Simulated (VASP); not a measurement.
The system is DyMgF.

```
Dy Mg F
1.0
     3.04692   -2.40890    0.00000
     3.04692    2.40890    0.00000
    -2.51841    0.00000    4.00548
Dy Mg F
1 1 1
Direct
  0.00000 0.00000 0.00000
  0.50000 0.50000 0.00000
  0.50000 0.50000 0.50000
```

The cell was generated, and may not be a known phase.

```yaml
Program: VASP 6.6.1
Task: relaxation of cell and atoms
Functional: PBE
Potentials_or_basis: VASP PAW PBE potentials, release 64 (Dy_3, Mg, F), 4f in core
Cutoff: 600 eV
k_mesh: 6 × 6 × 5
Occupations: gaussian, width 0.2 eV
Spin: no spin polarisation
```

At the start: pressure 14.8 GPa; volume 19.60 Å³/atom.

Q: Where does the relaxation end?

A: Over 28 steps the energy falls by 1125.7 meV/atom and the volume is 24.72 Å³/atom (+26.1 %); space group C2/m (No. 12, to 0.1 Å) before and after.

The path:
```
step  energy change (eV)  largest force (eV/Å)  pressure (GPa)  volume (Å³)
   1              0.0000                0.0000           14.85        58.80
   2             -2.7587                0.0000           -1.91        73.21
   3             -2.7728                0.0000           -2.48        73.98
   4             -2.7758                0.0000           -2.72        74.32
   5             -3.1101                0.0000           -1.42        70.72
   6             -3.2258                0.0000            0.63        68.05
   7             -3.2304                0.0000            1.70        67.06
   8             -3.2313                0.0000            1.46        67.28
   9             -3.2730                0.0000           -0.09        69.15
  10             -3.2747                0.0000           -0.49        69.72
  11             -3.2913                0.0000            0.25        69.50
  12             -3.3077                0.0000            2.70        68.78
  13             -3.3115                0.0000            2.74        68.98
  14             -3.3202                0.0000            2.86        69.58
  15             -3.3220                0.0000            3.29        70.70
  16             -3.3394                0.0000            2.34        72.00
  17             -3.3537                0.0000            0.03        75.53
  18             -3.3546                0.0000            0.48        74.81
  19             -3.3571                0.0000            0.37        74.74
  20             -3.3611                0.0000            0.10        74.53
  21             -3.3615                0.0000            0.02        74.45
  22             -3.3634                0.0000            0.02        74.42
  23             -3.3673                0.0000            0.01        74.30
  24             -3.3649                0.0000            0.01        74.01
  25             -3.3681                0.0000           -0.01        74.21
  26             -3.3705                0.0000            0.02        74.14
  27             -3.3736                0.0000            0.15        73.91
  28             -3.3772                0.0000            0.26        74.15
```

Final structure:
```yaml
crystal:
  lattice:
    - [3.25105, -3.23654, -0.58329]
    - [3.25105, 3.23654, -0.58329]
    - [-3.28010, 0.00000, 4.11213]
  atoms:
    - { symbol: Dy, position: [0.00000, 0.00000, 0.00000] }
    - { symbol: Mg, position: [0.50000, 0.50000, 0.00000] }
    - { symbol: F, position: [0.50000, 0.50000, 0.50000] }
```

Caveat: the volume moved by over 15 % at a fixed basis, so the end points are rough; the run has no spin polarisation.

Run time: the PBE cell relaxation behind this (3 atoms in its input) took 7.5 min (wall time) on one MPI rank of Intel Xeon 6975P-C (Granite Rapids). The command was `mpirun -np 1 vasp_std > vasp.out`. The host was shared with other jobs.
